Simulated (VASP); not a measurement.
Crystal: SbI.

```
Sb I
1.0
     4.28817    0.00000    0.00000
     0.00000    4.28817    0.00000
     0.00000    0.00000    4.28817
Sb I
1 1
Direct
  0.50000 0.50000 0.50000
  0.00000 0.00000 0.00000
```

The cell was generated, and may not be a known phase.

```yaml
Program: VASP 6.6.1
Task: relaxation of cell and atoms
Functional: PBE
Potentials_or_basis: VASP PAW PBE potentials, release 64 (Sb, I)
Cutoff: 500 eV
k_mesh: 4 × 4 × 4
Occupations: gaussian, width 0.1 eV
Spin: no spin polarisation
```

At the start: pressure -5.0 GPa; volume 39.43 Å³/atom.

Problem. Where does the relaxation end?

Solution. Over 4 steps the energy falls by 172.0 meV/atom and the volume is 30.41 Å³/atom (-22.9 %); space group Pm-3m (No. 221, to 0.1 Å) before and after.

Step by step:
| step | energy change (eV) | largest force (eV/Å) | pressure (GPa) | volume (Å³) |
| --- | --- | --- | --- | --- |
| 1 | 0.0000 | 0.0000 | -5.02 | 78.85 |
| 2 | -0.3115 | 0.0000 | -2.03 | 65.57 |
| 3 | -0.3438 | 0.0000 | -0.22 | 61.30 |
| 4 | -0.3440 | 0.0000 | 0.05 | 60.82 |

Final structure:
```yaml
crystal:
  lattice:
    - [3.93254, 0.00000, 0.00000]
    - [0.00000, 3.93254, 0.00000]
    - [0.00000, 0.00000, 3.93254]
  atoms:
    - { symbol: Sb, position: [0.50000, 0.50000, 0.50000] }
    - { symbol: I, position: [0.00000, 0.00000, 0.00000] }
```

Caveat: the k points lie up to 0.40 Å⁻¹ apart in the final cell, too coarse for converged energies and pressures of a metal; the volume moved by over 15 % at a fixed basis, so the end points are rough.

Cost: the PBE cell relaxation behind this (2 atoms in its input) needed 27 s of wall time on one MPI rank of Intel Xeon (Emerald Rapids). Launch command: `mpirun -np 1 vasp_std > vasp.out`. The host was shared with other jobs, which can slow a run.
